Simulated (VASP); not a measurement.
# Na3Re2Te2 (R-3m) in VASP: notebook

Runs on Na3Re2Te2. Level: PBE. Tasks: single point.

Everything below comes from runs of VASP 6.6.1. Logs are shortened: lines on timing, memory, paths and dates and some standing lists are left out, and cuts for length are marked.

**1. The cell of the first run**

It takes space group R-3m (No. 166, trigonal). The conventional cell has a = 5.474 Å, b = 5.474 Å, c = 16.895 Å, α = 90.00°, β = 90.00°, γ = 120.00°. Within 3.6 Å of Na (site symmetry 2/m) lie 4 Na at 2.74 Å and 4 Te at 2.74 to 3.23 Å and 2 Re at 3.35 Å. Within 3.5 Å of Re (site symmetry 3m) lie 4 Te at 2.68 to 3.16 Å and 3 Re at 3.17 Å and 3 Na at 3.35 Å. Within 3.5 Å of Te (site symmetry -3m) lie 2 Re at 2.68 Å and 6 Na at 2.74 Å. Within 4.3 Å of Te (site symmetry -3m) lie 6 Re at 3.16 Å and 6 Na at 3.23 Å and 6 Te at 4.23 Å.

The cell was generated, and may not be a known phase.

**2. Single point, PBE**

INCAR

```
SYSTEM = Na3Re2Te2
ALGO = Normal
EDIFF = 1E-6
ENCUT = 600
GGA = PE
GGA_COMPAT = .FALSE.
ISIF = 2
ISMEAR = 0
LASPH = .TRUE.
LCHARG = .TRUE.
LELF = .TRUE.
LREAL = .FALSE.
LVHAR = .TRUE.
LWAVE = .FALSE.
NBANDS = 32
NELM = 120
PREC = Accurate
SIGMA = 0.2
```

KPOINTS

```
k-points
0
G
  4 4 4
  0 0 0
```

POSCAR

```
Na3Re2Te2
1.0
    2.7367566676      1.5800671969      5.6317366722
   -2.7367566676      1.5800671969      5.6317366722
    0.0000000000     -3.1601343994      5.6317366706
Na Re Te
3 2 2
Direct
    0.5000000000      0.0000000000      0.5000000000
    0.5000000000      0.5000000000      0.0000000000
    0.0000000000      0.5000000000      0.5000000000
    0.8415702514      0.8415702514      0.8415702514
    0.1584297486      0.1584297486      0.1584297486
    0.0000000000      0.0000000000      0.0000000000
    0.5000000000      0.5000000000      0.5000000000
```

Potentials or basis: VASP PAW PBE potentials, release 64 (Na_pv, Re, Te).

Started as:

```sh
> cat potpaw_PBE.64/Na_pv/POTCAR potpaw_PBE.64/Re/POTCAR potpaw_PBE.64/Te/POTCAR > POTCAR
> mpirun -np 1 vasp_std > vasp.out
```

OUTCAR:

```text
SYSTEM = Na3Re2Te2
   EDIFF = 1E-6
   ENCUT = 600
   GGA = PE
   ISIF = 2
   ISMEAR = 0
   LASPH = .TRUE.
   LREAL = .FALSE.
   NELM = 120
   PREC = Accurate

 ion  position               nearest neighbor table
   1  0.500  0.000  0.500-   3 2.74   3 2.74   2 2.74   2 2.74   6 2.74   6 2.74   7 3.23   7 3.23

   2  0.500  0.500  0.000-   6 2.74   6 2.74   1 2.74   1 2.74   3 2.74   3 2.74   7 3.23   7 3.23

   3  0.000  0.500  0.500-   1 2.74   1 2.74   2 2.74   6 2.74   6 2.74   2 2.74   7 3.23   7 3.23

   4  0.842  0.842  0.842-   6 2.68   7 3.16   7 3.16   7 3.16   5 3.17   5 3.17   5 3.17
   5  0.158  0.158  0.158-   6 2.68   7 3.16   7 3.16   7 3.16   4 3.17   4 3.17   4 3.17
   6  0.000  0.000  0.000-   4 2.68   5 2.68   2 2.74   2 2.74   1 2.74   3 2.74   1 2.74   3 2.74

   7  0.500  0.500  0.500-   5 3.16   5 3.16   4 3.16   4 3.16   5 3.16   4 3.16   2 3.23   2 3.23
                             1 3.23   1 3.23   3 3.23   3 3.23

  LATTYP: Found a trigonal (rhomboedric) cell.
 ALAT       =     6.4577788247
 COS(alpha) =     0.6408002447

  Lattice vectors:

 A1 = (   2.7367566676,   1.5800671969,   5.6317366722)
 A2 = (  -2.7367566676,   1.5800671969,   5.6317366722)
 A3 = (   0.0000000000,  -3.1601343994,   5.6317366706)

Analysis of symmetry for initial positions (statically):
=====================================================================
 Subroutine PRICEL returns:
 Original cell was already a primitive cell.

 Routine SETGRP: Setting up the symmetry group for a
 trigonal (rhombohedral) supercell.

 Subroutine GETGRP returns: Found 12 space group operations
 (whereof 12 operations were pure point group operations)
 out of a pool of 12 trial point group operations.

The static configuration has the point symmetry D_3d.

Analysis of symmetry for dynamics (positions and initial velocities):
=====================================================================
 Subroutine PRICEL returns:
 Original cell was already a primitive cell.

 Routine SETGRP: Setting up the symmetry group for a
 trigonal (rhombohedral) supercell.

 Subroutine GETGRP returns: Found 12 space group operations
 (whereof 12 operations were pure point group operations)
 out of a pool of 12 trial point group operations.

The dynamic configuration has the point symmetry D_3d.

 Subroutine INISYM returns: Found 12 space group operations
 (whereof 12 operations are pure point group operations),
 and found     1 'primitive' translations

----------------------------------------------------------------------------------------

                                     Primitive cell

  volume of cell :     146.1185

  direct lattice vectors                    reciprocal lattice vectors
     2.736756668  1.580067197  5.631736672     0.182698011  0.105480746  0.059188373
    -2.736756668  1.580067197  5.631736672    -0.182698011  0.105480746  0.059188373
     0.000000000 -3.160134399  5.631736671     0.000000000 -0.210961492  0.059188373

  length of vectors
     6.457778825  6.457778825  6.457778825     0.219107313  0.219107313  0.219107313

  position of ions in fractional coordinates (direct lattice)
     0.500000000  0.000000000  0.500000000
     0.500000000  0.500000000  0.000000000
     0.000000000  0.500000000  0.500000000
     0.841570251  0.841570251  0.841570251
     0.158429749  0.158429749  0.158429749
     0.000000000  0.000000000  0.000000000
     0.500000000  0.500000000  0.500000000

  ion indices of the primitive-cell ions
   primitive index   ion index
                 1           1
                 2           2
                 3           3
                 4           4
                 5           5
                 6           6
                 7           7

----------------------------------------------------------------------------------------

 KPOINTS: k-points

Automatic generation of k-mesh.
 Grid dimensions read from file:
 generate k-points for:    4    4    4

 Generating k-lattice:

  Cartesian coordinates                     Fractional coordinates (reciprocal lattice)
     0.045674503  0.026370186  0.014797093     0.250000000  0.000000000  0.000000000
    -0.045674503  0.026370186  0.014797093     0.000000000  0.250000000  0.000000000
     0.000000000 -0.052740373  0.014797093     0.000000000  0.000000000  0.250000000

  Length of vectors
     0.054776828  0.054776828  0.054776828

  Shift w.r.t. Gamma in fractional coordinates (k-lattice)
     0.000000000  0.000000000  0.000000000

 Subroutine IBZKPT returns following result:
 ===========================================

 Found     13 irreducible k-points:

 Following reciprocal coordinates:
            Coordinates               Weight
  0.000000  0.000000  0.000000      1.000000
  0.250000 -0.000000  0.000000      6.000000
  0.500000 -0.000000  0.000000      3.000000
  0.250000  0.250000  0.000000      6.000000
  0.500000  0.250000  0.000000     12.000000
 -0.250000  0.250000  0.000000      6.000000
  0.500000  0.500000  0.000000      3.000000
  0.250000  0.250000  0.250000      2.000000
  0.500000  0.250000  0.250000      6.000000
 -0.250000  0.250000  0.250000      6.000000
  0.500000  0.500000  0.250000      6.000000
 -0.250000  0.500000  0.250000      6.000000
  0.500000  0.500000  0.500000      1.000000
   k-points           NKPTS =     13   k-points in BZ     NKDIM =     13   number of bands    NBANDS=     32
   number of dos      NEDOS =    301   number of ions     NIONS =      7
   total plane-waves  NPLWV = 157464
   dimension x,y,z NGX =    54 NGY =   54 NGZ =   54
   dimension x,y,z NGXF=   108 NGYF=  108 NGZF=  108
   ions per type =               3   2   2
   NGX,Y,Z   is equivalent  to a cutoff of  13.90, 13.90, 13.90 a.u.
   NGXF,Y,Z  is equivalent  to a cutoff of  27.80, 27.80, 27.80 a.u.
 SYSTEM =  Na3Re2Te2
   PREC   = accura    normal or accurate (medium, high low for compatibility)
   ISTART =      0    job   : 0-new  1-cont  2-samecut
   ICHARG =      2    charge: 1-file 2-atom 10-const
   ISPIN  =      1    spin polarized calculation?
   LNONCOLLINEAR =      F non collinear calculations
   LSORBIT =      F    spin-orbit coupling
   LASPH  =      T    aspherical Exc in radial PAW
   ENCUT  =  600.0 eV  44.10 Ry    6.64 a.u.  12.90 12.90 12.90*2*pi/ulx,y,z
   NELM   =    120;   NELMIN=  2; NELMDL= -5     # of ELM steps
   EDIFF  = 0.1E-05   stopping-criterion for ELM
   LREAL  =      F    real-space projection
   EDIFFG = 0.1E-04   stopping-criterion for IOM
   NSW    =      0    number of steps for IOM
   IBRION =     -1    ionic relax: 0-MD 1-quasi-New 2-CG
   NFREE  =      0    steps in history (QN), initial steepest desc. (CG)
   ISIF   =      2    stress and relaxation
   ISYM   =      2    0-nonsym 1-usesym 2-fastsym
   POTIM  = 0.5000    time-step for ionic-motion
   TEBEG  =    0.0;   TEEND  =   0.0 temperature during run
   PSTRESS=    0.0 pullay stress
   NELECT =      47.0000    total number of electrons
   NUPDOWN=      -1.0000    fix difference up-down
   EMIN   =  10.00;   EMAX   =-10.00  energy-range for DOS
   EFERMI =   0.00;   METHOD = LEGACY
   ISMEAR =     0;   SIGMA  =   0.20  broadening in eV -4-tet -1-fermi 0-gaus
   EFERMI_NEDOS =   21; number of points for ismear=-14 and -15
   IALGO  =     38    algorithm
   IMIX   =      4    mixing-type and parameters
     AMIX     =   0.40;   BMIX     =  1.00
     AMIX_MAG =   1.60;   BMIX_MAG =  1.00
  volume/ion in A,a.u.               =      20.87       140.87
  Fermi-wavevector in a.u.,A,eV,Ry     =   1.121689  2.119684 17.118653  1.258186
  Thomas-Fermi vector in A             =   2.258344
   LORBIT       =      0    0 simple, 1 ext, 2 COOP (PROOUT), +10 PAW based schemes
   GGA     = PE    functional components
   LHFCALC =     F    Hartree Fock is set to
   AEXX    =    0.0000 exact exchange contribution
   IVDW    =     0    specifies the selected vdW correction
   LEPSILON=     F    determine dielectric tensor
   LRPA    =     F    only Hartree local field effects (RPA)
 non-spin polarized calculation
 Gauss-broadening in eV      SIGMA  =   0.20
  energy-cutoff  :      600.00
  volume of cell :      146.12
 maximum number of plane-waves:      4899
 NGX is ok and might be reduce to    54

 number of electron      46.9999993 magnetization

 Free energy of the ion-electron system (eV)
  ---------------------------------------------------
  ext. energy  EPLUGINS =         0.00000000
  ---------------------------------------------------
  free energy    TOTEN  =       -28.44872254 eV

  energy without entropy =      -28.30880192  energy(sigma->0) =      -28.37876223

 E-fermi :   5.6628     XC(G=0): -10.2061

 val. band max:        5.6581969065   @ k =   0.2500  -0.0000   0.0000
 cond. band min:       5.6827538592   @ k =   0.5000  -0.0000   0.0000
 fundamental gap:      0.0245569527
 Fermi energy:         5.6627766139

 k-point     1 :       0.0000    0.0000    0.0000
  band No.  band energies     occupation
      1     -19.5267      2.00000
      2     -19.3223      2.00000
      3     -19.3223      2.00000
      4     -19.1158      2.00000
      5     -19.0824      2.00000
      6     -19.0824      2.00000
[... 24 lines left out ...]
     31       8.0705      0.00000
     32       8.7540      0.00000

 k-point     2 :       0.2500   -0.0000    0.0000
  band No.  band energies     occupation
      1     -19.4810      2.00000
      2     -19.3172      2.00000
      3     -19.2849      2.00000
      4     -19.1355      2.00000
      5     -19.1084      2.00000
      6     -19.1071      2.00000
[... 24 lines left out ...]
     31       9.6249      0.00000
     32      10.1625      0.00000

 k-point     3 :       0.5000   -0.0000    0.0000
  band No.  band energies     occupation
      1     -19.4241      2.00000
      2     -19.2743      2.00000
      3     -19.2407      2.00000
      4     -19.1975      2.00000
      5     -19.1933      2.00000
      6     -19.0929      2.00000
[... 24 lines left out ...]
     31       9.4428      0.00000
     32      10.9875      0.00000

 k-point     4 :       0.2500    0.2500    0.0000
  band No.  band energies     occupation
      1     -19.4811      2.00000
      2     -19.3172      2.00000
      3     -19.2849      2.00000
      4     -19.1356      2.00000
      5     -19.1084      2.00000
      6     -19.1073      2.00000
[... 24 lines left out ...]
     31       9.6436      0.00000
     32      10.0871      0.00000

 k-point     5 :       0.5000    0.2500    0.0000
  band No.  band energies     occupation
      1     -19.4100      2.00000
      2     -19.3186      2.00000
      3     -19.2331      2.00000
      4     -19.2107      2.00000
      5     -19.1173      2.00000
      6     -19.1135      2.00000
[... 199 lines left out ...]
     31       9.8207      0.00000
     32      10.9383      0.00000

 k-point    11 :       0.5000    0.5000    0.2500
  band No.  band energies     occupation
      1     -19.4811      2.00000
      2     -19.3172      2.00000
      3     -19.2848      2.00000
      4     -19.1355      2.00000
      5     -19.1084      2.00000
      6     -19.1079      2.00000
[... 24 lines left out ...]
     31       9.7078      0.00000
     32      10.2593      0.00000

 k-point    12 :      -0.2500    0.5000    0.2500
  band No.  band energies     occupation
      1     -19.4100      2.00000
      2     -19.3187      2.00000
      3     -19.2331      2.00000
      4     -19.2106      2.00000
      5     -19.1173      2.00000
      6     -19.1135      2.00000
[... 24 lines left out ...]
     31       9.4789      0.00000
     32      11.0284      0.00000

 k-point    13 :       0.5000    0.5000    0.5000
  band No.  band energies     occupation
      1     -19.5268      2.00000
      2     -19.3222      2.00000
      3     -19.3222      2.00000
      4     -19.1170      2.00000
      5     -19.0824      2.00000
      6     -19.0824      2.00000
[... 24 lines left out ...]
     31       9.3088      0.00000
     32      10.0905      0.00000

------------------------ aborting loop because EDIFF is reached ----------------------------------------

  FORCE on cell =-STRESS in cart. coord.  units (eV):
  Direction    XX          YY          ZZ          XY          YZ          ZX
  --------------------------------------------------------------------------------------
  -------------------------------------------------------------------------------------
  Total        0.1570285      0.1570285      0.0512418     -0.0000000      0.0000000      0.0000000
  in kB        1.7218041      1.7218041      0.5618622     -0.0000000      0.0000000      0.0000000
  external PRESSURE =       1.3351568 kB  Pullay stress =       0.0000000 kB

 VOLUME and BASIS-vectors are now :
 -----------------------------------------------------------------------------
  energy-cutoff  :      600.00
  volume of cell :      146.12
      direct lattice vectors                 reciprocal lattice vectors
     2.736756668  1.580067197  5.631736672     0.182698011  0.105480746  0.059188373
    -2.736756668  1.580067197  5.631736672    -0.182698011  0.105480746  0.059188373
     0.000000000 -3.160134399  5.631736671     0.000000000 -0.210961492  0.059188373

 POSITION                                       TOTAL-FORCE (eV/Angst)
 -----------------------------------------------------------------------------------
      1.36838     -0.79003      5.63174        -0.000000      0.000000      0.000000
      0.00000      1.58007      5.63174        -0.000000      0.000000      0.000000
     -1.36838     -0.79003      5.63174         0.000000      0.000000      0.000000
      0.00000     -0.00000     14.21851        -0.000000     -0.000000      0.064698
      0.00000     -0.00000      2.67670        -0.000000      0.000000     -0.064698
      0.00000      0.00000      0.00000         0.000000      0.000000      0.000000
      0.00000     -0.00000      8.44761        -0.000000      0.000000      0.000000
 -----------------------------------------------------------------------------------
    total drift:                                0.000000     -0.000000      0.000000

  FREE ENERGIE OF THE ION-ELECTRON SYSTEM (eV)
  ---------------------------------------------------
  free  energy   TOTEN  =       -28.4487225400 eV

  energy  without entropy=      -28.3088019228  energy(sigma->0) =      -28.37876223
```

It took 2.9 min on 1 thread of Intel Xeon 8481C, shared host; peak memory 0.42 GiB.

What came out:

| Item | Value |
| --- | --- |
| Free energy | -28.4487 eV |
| Pressure | 0.1 GPa |
| Largest force | 0.065 eV/Å |
| Band gap on the k mesh | zero (an odd number of electrons rules out a gap without spin polarisation) |

Forces in eV/Å, atoms in the order of the input:
```
Na   0.000  0.000  0.000
Na   0.000  0.000  0.000
Na   0.000  0.000  0.000
Re   0.000  0.000  0.065
Re   0.000  0.000 -0.065
Te   0.000  0.000  0.000
Te   0.000  0.000  0.000
```

Caveat: spin-orbit coupling is left out, which moves the levels of the heavy elements.

(Continued in part 2 of 2.)

The gap in the log of VASP goes by the Fermi energy; the results here count the filled bands.